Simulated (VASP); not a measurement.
# Rh (P6_3/mmc) in VASP: further runs

The runs below take Rh through single point, with r2SCAN.

All numbers are computed with VASP 6.6.1; they aren't measurements. Logs are shortened: lines on timing, memory, paths and dates and some standing lists are left out, and cuts for length are marked.

## Step 1: The cell of the first run

It takes space group P6_3/mmc (No. 194, hexagonal). Conventional cell: a = 2.772 Å, b = 2.772 Å, c = 4.296 Å, α = 90.00°, β = 90.00°, γ = 120.00°. Within 3.5 Å of Rh (site symmetry -6m2) lie 12 Rh at 2.68 to 2.77 Å.

This isn't the form of Rh at room conditions, which is fcc.

## Step 2: Single point, r2SCAN (strain +0.015 along x and y, -0.030 along z)

POSCAR reads:

```
Rh
1.0
    2.7719437279      0.0000000000      0.0000000000
   -1.3859718639      2.4005736862      0.0000000000
    0.0000000000      0.0000000000      4.2956343300
Rh
2
Direct
    0.6666666667      0.3333333333      0.7500000000
    0.3333333333      0.6666666667      0.2500000000
```

INCAR.step1 reads:

```
SYSTEM = Rh
PREC = Accurate
ENCUT = 520
ISMEAR = 0
SIGMA = 0.15
LREAL = .False.
LASPH = .True.
NELM = 80
NBANDS = 22
GGA = PE
ALGO = Normal
EDIFF = 1E-4
LWAVE = .True.
LCHARG = .False.
```

INCAR.step2 reads:

```
SYSTEM = Rh
PREC = Accurate
ENCUT = 520
EDIFF = 1E-7
ISMEAR = 0
SIGMA = 0.15
LREAL = .False.
LASPH = .True.
NELM = 80
ALGO = Normal
ISIF = 2
LWAVE = .False.
LCHARG = .False.
METAGGA = R2SCAN
LMIXTAU = .True.
NBANDS = 22
ISTART = 1
```

KPOINTS reads:

```
Automatic mesh
0
Gamma
  18 18 12
  0 0 0
```

Potentials or basis: VASP PAW PBE potentials, release 64 (Rh_pv).

Launch:

```bash
cat potpaw_PBE.64/Rh_pv/POTCAR > POTCAR
cp INCAR.step1 INCAR
mpirun -np 1 vasp_std > vasp.out
cp INCAR.step2 INCAR
mpirun -np 1 vasp_std > vasp.out
```

OUTCAR:

```text
SYSTEM = Rh
   PREC = Accurate
   ENCUT = 520
   EDIFF = 1E-7
   ISMEAR = 0
   LREAL = .False.
   LASPH = .True.
   NELM = 80
   ISIF = 2
   METAGGA = R2SCAN
   ISTART = 1

 ion  position               nearest neighbor table
   1  0.667  0.333  0.750-   2 2.68   2 2.68   2 2.68   2 2.68   2 2.68   2 2.68
   2  0.333  0.667  0.250-   1 2.68   1 2.68   1 2.68   1 2.68   1 2.68   1 2.68

  LATTYP: Found a hexagonal cell.
 ALAT       =     2.7719437279
 C/A-ratio  =     1.5496830930

  Lattice vectors:

 A1 = (   2.7719437279,   0.0000000000,   0.0000000000)
 A2 = (  -1.3859718639,   2.4005736862,   0.0000000000)
 A3 = (   0.0000000000,   0.0000000000,   4.2956343300)

Analysis of symmetry for initial positions (statically):
=====================================================================
 Subroutine PRICEL returns:
 Original cell was already a primitive cell.

 Routine SETGRP: Setting up the symmetry group for a
 hexagonal supercell.

 Subroutine GETGRP returns: Found 24 space group operations
 (whereof 12 operations were pure point group operations)
 out of a pool of 24 trial point group operations.

The static configuration has the point symmetry D_3d.
 The point group associated with its full space group is D_6h.

Analysis of symmetry for dynamics (positions and initial velocities):
=====================================================================
 Subroutine PRICEL returns:
 Original cell was already a primitive cell.

 Routine SETGRP: Setting up the symmetry group for a
 hexagonal supercell.

 Subroutine GETGRP returns: Found 24 space group operations
 (whereof 12 operations were pure point group operations)
 out of a pool of 24 trial point group operations.

The dynamic configuration has the point symmetry D_3d.
 The point group associated with its full space group is D_6h.

 Subroutine INISYM returns: Found 24 space group operations
 (whereof 12 operations are pure point group operations),
 and found     1 'primitive' translations

----------------------------------------------------------------------------------------

                                     Primitive cell

  volume of cell :      28.5842

  direct lattice vectors                    reciprocal lattice vectors
     2.771943728  0.000000000  0.000000000     0.360757684  0.208283546  0.000000000
    -1.385971864  2.400573686  0.000000000     0.000000000  0.416567092  0.000000000
     0.000000000  0.000000000  4.295634330     0.000000000  0.000000000  0.232794489

  length of vectors
     2.771943728  2.771943728  4.295634330     0.416567092  0.416567092  0.232794489

  position of ions in fractional coordinates (direct lattice)
     0.666666667  0.333333333  0.750000000
     0.333333333  0.666666667  0.250000000

  ion indices of the primitive-cell ions
   primitive index   ion index
                 1           1
                 2           2

----------------------------------------------------------------------------------------

 KPOINTS: Automatic mesh

Automatic generation of k-mesh.
 Grid dimensions read from file:
 generate k-points for:   18   18   12

 Generating k-lattice:

  Cartesian coordinates                     Fractional coordinates (reciprocal lattice)
     0.020042094  0.011571308  0.000000000     0.055555556 -0.000000000  0.000000000
     0.000000000  0.023142616  0.000000000     0.000000000  0.055555556  0.000000000
     0.000000000  0.000000000  0.019399541     0.000000000  0.000000000  0.083333333

  Length of vectors
     0.023142616  0.023142616  0.019399541

  Shift w.r.t. Gamma in fractional coordinates (k-lattice)
     0.000000000  0.000000000  0.000000000

 Subroutine IBZKPT returns following result:
 ===========================================

 Found    259 irreducible k-points:

 Following reciprocal coordinates:
            Coordinates               Weight
  0.000000  0.000000  0.000000      1.000000
  0.055556  0.000000  0.000000      6.000000
  0.111111  0.000000  0.000000      6.000000
  0.166667  0.000000  0.000000      6.000000
  0.222222  0.000000  0.000000      6.000000
  0.277778  0.000000  0.000000      6.000000
[... 16 lines left out ...]
  0.333333  0.111111  0.000000     12.000000
  0.388889  0.111111  0.000000     12.000000
 [... further k-points ...]
   k-points           NKPTS =    259   k-points in BZ     NKDIM =    259   number of bands    NBANDS=     22
   number of dos      NEDOS =    301   number of ions     NIONS =      2
   total plane-waves  NPLWV =  18432
   dimension x,y,z NGX =    24 NGY =   24 NGZ =   32
   dimension x,y,z NGXF=    48 NGYF=   48 NGZF=   64
   ions per type =               2
   NGX,Y,Z   is equivalent  to a cutoff of  14.39, 14.39, 12.38 a.u.
   NGXF,Y,Z  is equivalent  to a cutoff of  28.79, 28.79, 24.77 a.u.
 SYSTEM =  Rh
   PREC   = accura    normal or accurate (medium, high low for compatibility)
   ISTART =      1    job   : 0-new  1-cont  2-samecut
   ICHARG =      0    charge: 1-file 2-atom 10-const
   ISPIN  =      1    spin polarized calculation?
   LNONCOLLINEAR =      F non collinear calculations
   LSORBIT =      F    spin-orbit coupling
   LASPH  =      T    aspherical Exc in radial PAW
   ENCUT  =  520.0 eV  38.22 Ry    6.18 a.u.   5.15  5.15  7.99*2*pi/ulx,y,z
   NELM   =     80;   NELMIN=  2; NELMDL=  0     # of ELM steps
   EDIFF  = 0.1E-06   stopping-criterion for ELM
   LREAL  =      F    real-space projection
   EDIFFG = 0.1E-05   stopping-criterion for IOM
   NSW    =      0    number of steps for IOM
   IBRION =     -1    ionic relax: 0-MD 1-quasi-New 2-CG
   NFREE  =      0    steps in history (QN), initial steepest desc. (CG)
   ISIF   =      2    stress and relaxation
   ISYM   =      2    0-nonsym 1-usesym 2-fastsym
   POTIM  = 0.5000    time-step for ionic-motion
   TEBEG  =    0.0;   TEEND  =   0.0 temperature during run
   PSTRESS=    0.0 pullay stress
   NELECT =      30.0000    total number of electrons
   NUPDOWN=      -1.0000    fix difference up-down
   EMIN   =  10.00;   EMAX   =-10.00  energy-range for DOS
   EFERMI =   0.00;   METHOD = LEGACY
   ISMEAR =     0;   SIGMA  =   0.15  broadening in eV -4-tet -1-fermi 0-gaus
   EFERMI_NEDOS =   21; number of points for ismear=-14 and -15
   IALGO  =     38    algorithm
   IMIX   =      4    mixing-type and parameters
     AMIX     =   0.40;   BMIX     =  1.00
     AMIX_MAG =   1.60;   BMIX_MAG =  1.00
  volume/ion in A,a.u.               =      14.29        96.45
  Fermi-wavevector in a.u.,A,eV,Ry     =   1.663692  3.143923 37.659184  2.767872
  Thomas-Fermi vector in A             =   2.750365
   LORBIT       =      0    0 simple, 1 ext, 2 COOP (PROOUT), +10 PAW based schemes
   METAGGA = R2SCAN    functional components
   LHFCALC =     F    Hartree Fock is set to
   AEXX    =    0.0000 exact exchange contribution
   IVDW    =     0    specifies the selected vdW correction
   LEPSILON=     F    determine dielectric tensor
   LRPA    =     F    only Hartree local field effects (RPA)
 non-spin polarized calculation
 Gauss-broadening in eV      SIGMA  =   0.15
  energy-cutoff  :      520.00
  volume of cell :       28.58
 maximum number of plane-waves:       786
 NGX is ok and might be reduce to    24

 number of electron      30.0000002 magnetization

 Free energy of the ion-electron system (eV)
  ---------------------------------------------------
  ext. energy  EPLUGINS =         0.00000000
  ---------------------------------------------------
  free energy    TOTEN  =       -48.15722399 eV

  energy without entropy =      -48.11776362  energy(sigma->0) =      -48.13749381

 E-fermi :  11.1545     XC(G=0): -14.9145

 val. band max:       11.1531812757   @ k =   0.4444   0.0000   0.1667
 cond. band min:      11.1561911474   @ k =   0.3333   0.2222   0.1667
 fundamental gap:      0.0030098717
 Fermi energy:        11.1544711197

 k-point     1 :       0.0000    0.0000    0.0000
  band No.  band energies     occupation
      1     -37.4448      2.00000
      2     -36.7828      2.00000
      3     -36.7828      2.00000
      4     -36.6654      2.00000
      5     -36.6546      2.00000
      6     -36.6546      2.00000
[... 14 lines left out ...]
     21      28.5052      0.00000
     22      28.5054      0.00000

 k-point     2 :       0.0556    0.0000    0.0000
  band No.  band energies     occupation
      1     -37.4378      2.00000
      2     -36.7959      2.00000
      3     -36.7875      2.00000
      4     -36.6691      2.00000
      5     -36.6686      2.00000
      6     -36.6564      2.00000
[... 14 lines left out ...]
     21      28.5051      0.00000
     22      28.5053      0.00000

 k-point     3 :       0.1111    0.0000    0.0000
  band No.  band energies     occupation
      1     -37.4175      2.00000
      2     -36.8338      2.00000
      3     -36.8010      2.00000
      4     -36.7086      2.00000
      5     -36.6800      2.00000
      6     -36.6616      2.00000
[... 14 lines left out ...]
     21      28.5052      0.00000
     22      28.5053      0.00000

 k-point     4 :       0.1667    0.0000    0.0000
  band No.  band energies     occupation
      1     -37.3849      2.00000
      2     -36.8920      2.00000
      3     -36.8210      2.00000
      4     -36.7690      2.00000
      5     -36.6981      2.00000
      6     -36.6700      2.00000
[... 14 lines left out ...]
     21      28.5051      0.00000
     22      28.5052      0.00000

 k-point     5 :       0.2222    0.0000    0.0000
  band No.  band energies     occupation
      1     -37.3421      2.00000
      2     -36.9637      2.00000
      3     -36.8451      2.00000
      4     -36.8418      2.00000
      5     -36.7231      2.00000
      6     -36.6809      2.00000
[... 417 lines left out ...]
 k-point    22 :       0.2778    0.1111    0.0000
  band No.  band energies     occupation
      1     -37.2224      2.00000
      2     -37.1041      2.00000
      3     -37.0132      2.00000
      4     -36.8934      2.00000
      5     -36.8013      2.00000
      6     -36.7351      2.00000
[... 14 lines left out ...]
     21      24.4535      0.00000
     22      27.8853      0.00000

 k-point    23 :       0.3333    0.1111    0.0000
  band No.  band energies     occupation
      1     -37.1706      2.00000
      2     -37.1600      2.00000
      3     -37.0480      2.00000
      4     -36.9254      2.00000
      5     -36.8395      2.00000
      6     -36.7474      2.00000
[... 14 lines left out ...]
     21      23.5688      0.00000
     22      27.1628      0.00000

 k-point    24 :       0.3889    0.1111    0.0000
  band No.  band energies     occupation
      1     -37.1965      2.00000
      2     -37.1285      2.00000
      3     -37.0706      2.00000
      4     -36.9460      2.00000
      5     -36.8726      2.00000
      6     -36.7554      2.00000
[... 14 lines left out ...]
     21      22.9601      0.00000
     22      26.5432      0.00000

 [... further k-points ...]

------------------------ aborting loop because EDIFF is reached ----------------------------------------

  FORCE on cell =-STRESS in cart. coord.  units (eV):
  Direction    XX          YY          ZZ          XY          YZ          ZX
  --------------------------------------------------------------------------------------
  -------------------------------------------------------------------------------------
  Total       -1.9030810     -1.9030810     -0.3675116     -0.0000000      0.0000000     -0.0000000
  in kB     -106.6697055   -106.6697055    -20.5994129     -0.0000000      0.0000000     -0.0000000
  external PRESSURE =     -77.9796080 kB  Pullay stress =       0.0000000 kB

 VOLUME and BASIS-vectors are now :
 -----------------------------------------------------------------------------
  energy-cutoff  :      520.00
  volume of cell :       28.58
      direct lattice vectors                 reciprocal lattice vectors
     2.771943728  0.000000000  0.000000000     0.360757684  0.208283546  0.000000000
    -1.385971864  2.400573686  0.000000000     0.000000000  0.416567092  0.000000000
     0.000000000  0.000000000  4.295634330     0.000000000  0.000000000  0.232794489

 POSITION                                       TOTAL-FORCE (eV/Angst)
 -----------------------------------------------------------------------------------
      1.38597      0.80019      3.22173        -0.000000      0.000000      0.000000
     -0.00000      1.60038      1.07391         0.000000      0.000000      0.000000
 -----------------------------------------------------------------------------------
    total drift:                               -0.000000      0.000000     -0.000000

  FREE ENERGIE OF THE ION-ELECTRON SYSTEM (eV)
  ---------------------------------------------------
  free  energy   TOTEN  =       -48.1572239871 eV

  energy  without entropy=      -48.1177636244  energy(sigma->0) =      -48.13749381
```

Run time: 5.2 min. Hardware: 1 thread of Intel Xeon Platinum 8124M at 3.00GHz (Skylake/Cascade Lake), shared host; peak memory 0.25 GiB.

What came out:

* Free energy: -48.1572 eV
* Pressure: -7.8 GPa
* Band gap on the k mesh: zero (bands 15 and 16 overlap by 2.22 eV)

Caveat: the cell differs from its parent crystal (strain +0.015 along x and y, -0.030 along z); the stress differs along the axes, from -11 to -2 GPa; the PAW data sets were made with another functional, which shifts forces and pressure a little.

## Step 3: Single point, r2SCAN (strain +0.000 along x and y, +0.015 along z)

POSCAR reads:

```
Rh
1.0
    2.7309790422      0.0000000000      0.0000000000
   -1.3654895211      2.3650972278      0.0000000000
    0.0000000000      0.0000000000      4.4949163350
Rh
2
Direct
    0.6666666667      0.3333333333      0.7500000000
    0.3333333333      0.6666666667      0.2500000000
```

INCAR.step1 reads:

```
ALGO = Normal
EDIFF = 1E-4
ENCUT = 520
GGA = PE
ISMEAR = 0
LASPH = True
LCHARG = False
LREAL = False
LWAVE = True
NBANDS = 22
NELM = 80
PREC = Accurate
SIGMA = 0.15
```

INCAR.step2 reads:

```
ALGO = Normal
EDIFF = 1E-7
ENCUT = 520
ISIF = 2
ISMEAR = 0
ISTART = 1
LASPH = True
LCHARG = True
LELF = True
LMIXTAU = True
LREAL = False
LVHAR = True
LWAVE = False
METAGGA = R2SCAN
NBANDS = 22
NELM = 80
PREC = Accurate
SIGMA = 0.15
```

KPOINTS reads:

```
k-points
0
Gamma
  18 18 12
```

Potentials or basis: VASP PAW PBE potentials, release 64 (Rh_pv).

Launch:

```bash
cat potpaw_PBE.64/Rh_pv/POTCAR > POTCAR
cp INCAR.step1 INCAR
mpirun -np 1 vasp_std > vasp.out
cp INCAR.step2 INCAR
mpirun -np 1 vasp_std > vasp.out
```

Wall time 6.5 min (1 thread of Intel Xeon Platinum 8124M at 3.00GHz (Skylake/Cascade Lake), shared host); peak memory 0.25 GiB.

Results (log left out):

| Quantity | Value |
| --- | --- |
| Free energy | -48.1418 eV |
| Pressure | -11.9 GPa |
| Band gap on the k mesh | zero (bands 15 and 16 overlap by 2.32 eV) |

Stress tensor (GPa, compression positive):
```
-10.34   0.00   0.00
  0.00 -10.34   0.00
  0.00   0.00 -15.05
```

Levels at points of the mesh, in eV from the Fermi level:
```
           k point  band 11  band 12  band 13  band 14  band 15  band 16  band 17  band 18  band 19  band 20
(0.00, 0.00, 0.00)    -2.88    -2.42    -2.42    -1.71    -1.71     0.14     0.14     0.79     8.28    16.77
(0.50, 0.00, 0.00)    -2.65    -2.18    -1.93     0.49     0.53     0.75     3.09     5.21    10.46    10.77
(0.00, 0.00, 0.50)    -2.95    -2.95    -2.95    -2.95    -0.42    -0.42    -0.42    -0.42    15.05    15.05
(0.50, 0.00, 0.50)    -1.53    -1.53    -0.23    -0.23     0.64     0.64     2.82     2.82     9.34     9.34
```

Caveat: the cell differs from its parent crystal (strain +0.000 along x and y, +0.015 along z); the cell stands under tension; the PAW data sets were made with another functional, which shifts forces and pressure a little.
